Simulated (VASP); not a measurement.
Set up this calculation in VASP 6.6.1, as the native input.

- Task: single point
- Functional: LDA
- Potentials or basis: VASP PAW LDA potentials, release 64 (Na_pv, W_sv, O)
- Cutoff: 600 eV
- k mesh: 4 × 4 × 4
- Occupations: fermi-dirac, width 0.1 eV
- Spin: no spin polarisation
- Dipole correction: no
- Further INCAR settings: ALGO = Normal; EDIFF = 1e-06; NBANDS = 28

The structure of NaWO3 lies in POSCAR:

```
NaWO3
1.0
    3.8600000000      0.0000000000      0.0000000000
    0.0000000000      3.8600000000      0.0000000000
    0.0000000000      0.0000000000      3.8600000000
Na W O
1 1 3
Direct
    0.0083000000      0.9832600000      0.9755800000
    0.4992300000      0.5254200000      0.4767800000
    0.4569300000      0.5284800000      0.0238600000
    0.9628200000      0.5215100000      0.4864100000
    0.4612200000      0.0062500000      0.5271900000
```

One way to write it, as run:

INCAR

```
  PREC = Accurate
  ENCUT = 600
  EDIFF = 1E-6
  ISMEAR = -1
  SIGMA = 0.1
  LREAL = F
  LASPH = T
  NELM = 120
  ALGO = Normal
  ISIF = 2
  LWAVE = F
  LCHARG = F
  NBANDS = 28
  GGA_COMPAT = F
```

KPOINTS

```
regular mesh
0
Gamma
  4 4 4
```

Potentials or basis: VASP PAW LDA potentials, release 64 (Na_pv, W_sv, O).

Launch:

```console
$ cat potpaw_LDA.64/Na_pv/POTCAR potpaw_LDA.64/W_sv/POTCAR potpaw_LDA.64/O/POTCAR > POTCAR
$ mpirun -np 1 vasp_std > vasp.out
```

Results of the run:

```
Pressure               : 9.8 GPa
Largest force          : 5.993 eV/Å
Band gap on the k mesh : zero (an odd number of electrons rules out a gap without spin polarisation)
```

Caveat: the k points lie up to 0.41 Å⁻¹ apart, too coarse for converged energies and pressures of a metal; spin-orbit coupling is left out, which moves the levels of the heavy elements; an odd number of electrons without spin polarisation forces a metal; a magnetic or distorted state may lie lower.

Run time: 42 s on 1 thread of Intel Xeon 8481C (shared host), peak memory 0.2 GiB.
